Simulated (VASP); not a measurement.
Here is a VASP 6.6.1 calculation.

The input INCAR:

```
ALGO = Normal
DIPOL = 0.5 0.5 0.496
EDIFF = 1E-6
ENCUT = 420
GGA = PE
GGA_COMPAT = False
IDIPOL = 3
ISIF = 2
ISMEAR = 0
IVDW = 12
LASPH = True
LCHARG = False
LDIPOL = True
LREAL = False
LWAVE = False
NBANDS = 18
NELM = 120
NELMDL = -8
PREC = Accurate
SIGMA = 0.02
```

File KPOINTS:

```
k-points
0
Gamma
  9 9 1
```

The input POSCAR:

```
BSbH2
1.0
    3.5823657329      0.0000000000      0.0000000000
   -1.7911828664      3.1024197303      0.0000000000
    0.0000000000      0.0000000000     32.0000000000
B Sb H
1 1 2
Direct
    0.3333333333      0.6666666667      0.5103900618
    0.6666666667      0.3333333333      0.4889870531
    0.3333333333      0.6666666667      0.5480459047
    0.6666666667      0.3333333333      0.4353894805
```

Potentials or basis: VASP PAW PBE potentials, release 64 (B, Sb_d_GW, H).

Run with:

```console
$ cat potpaw_PBE.64/B/POTCAR potpaw_PBE.64/Sb_d_GW/POTCAR potpaw_PBE.64/H/POTCAR > POTCAR
$ mpirun -np 1 vasp_std > vasp.out
```

(1) What does it give for the band gap on the k mesh?

(2) Predict the largest force.

(3) Estimate the dispersion energy per atom.

Answers

(1) 2.76 eV (least direct gap 3.05 eV).

(2) 0.011 eV/Å.

(3) -0.105 eV.

Caveat: the cell differs from its parent crystal (biaxial strain -0.040, then relaxed in part); spin-orbit coupling is left out, which moves the levels of the heavy elements.

The PBE+D3(BJ) single point behind this (4 atoms in its input) needed 2.9 min on one MPI rank of AMD EPYC 7R43 (Zen 3). The host was shared with other jobs.
